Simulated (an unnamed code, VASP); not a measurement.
# Two plane-wave programs on Rb3NaO2

```
Rb Na O
1.0
     6.11422    0.00000   -0.01497
     0.00000    4.17599    0.00000
    -0.90795    0.00000    6.30633
Rb Na O
3 1 2
Direct
  0.17569 0.50000 0.16931
  0.35822 0.00000 0.72887
  0.73117 0.00000 0.35692
  0.79589 0.50000 0.79581
  0.50743 0.50000 0.50816
  0.93160 0.00000 0.94093
```

Change from the starting cell: species swapped into the Fe2AsS3 type (Pm, No. 6).

Alike in both runs: functional PBE; k mesh 6 × 8 × 4; occupations gaussian, width 0.02 eV; no spin polarisation.

The unnamed code relaxed the structure, and its values are those at the end. VASP's run is a single point on that final structure, the one shown.

```csv
,VASP,unnamed code
version,VASP 6.6.1,unnamed code
potentials or method,"VASP PAW PBE potentials, release 64 (Rb_sv, Na_pv, O)","scalar-relativistic, plane waves, PAW"
plane-wave cutoff (eV),520,420
valence electrons in the cell,46,48
```

```csv
,VASP,unnamed code,unnamed code less VASP
gap on the k mesh at the Fermi level (eV),0.61,0.62,+0.008
least direct gap on the mesh (eV),0.76,0.77,+0.011
pressure (GPa),0.1,0.0,-0.08
rms of the force components (eV/Å),0.006,0.002,-0.0036
```

VASP's potentials hold 46 valence electrons a cell and the unnamed code's 48, so a difference there can come from the potentials and not from the codes.

Cost of the runs:

- unnamed code: 134 s of wall time on 1 thread of an Intel Xeon at 2.5 GHz (Skylake/Cascade Lake), started by `dft run input.yaml --threads 1 --pin off --max-ram 2560MiB --backend cpu --events-out ev --progress --plain --runs-dir out`.

Each run was timed once on a host shared with other jobs, which can slow it. The unnamed code's time covers its whole relaxation, of 2 steps. The unnamed code was a development build. These times show the scale of the cost.
